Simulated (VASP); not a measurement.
A run of VASP 6.6.1:

Contents of INCAR:

```
PREC = Accurate
ENCUT = 520
EDIFF = 1E-7
ISMEAR = -1
SIGMA = 0.05
LREAL = F
LASPH = T
NELM = 100
ALGO = Normal
ISIF = 2
LWAVE = F
LCHARG = F
GGA = PS
NBANDS = 23
```

File KPOINTS:

```
regular mesh
0
Gamma
  8 8 5
```

Contents of POSCAR:

```
SbPt
1.0
    4.1200000000      0.0000000000      0.0000000000
   -2.0600000000      3.5680246636      0.0000000000
    0.0000000000      0.0000000000      5.4700000000
Pt Sb
2 2
Direct
    0.0017480000      0.0040980000      0.4985630000
   -0.0093240000     -0.0014950000     -0.0040900000
    0.6546710000      0.3216060000      0.7476780000
    0.3315370000      0.6707050000      0.2442160000
```

Potentials or basis: VASP PAW PBE potentials, release 64 (Pt, Sb).

Command:

```bash
$ cat potpaw_PBE.64/Pt/POTCAR potpaw_PBE.64/Sb/POTCAR > POTCAR
$ mpirun -np 1 vasp_std > vasp.out
```

Hardware: 1 thread of AMD EPYC 7R43 64-Core Processor (Zen 3) (shared host).

**Question.** How long does it take, and how much memory?

**Answer.** Run time: 4 min on 1 thread of AMD EPYC 7R43 64-Core Processor (Zen 3), on a shared host, peak memory 0.37 GiB. Counts: scf iterations 15, k points 162.
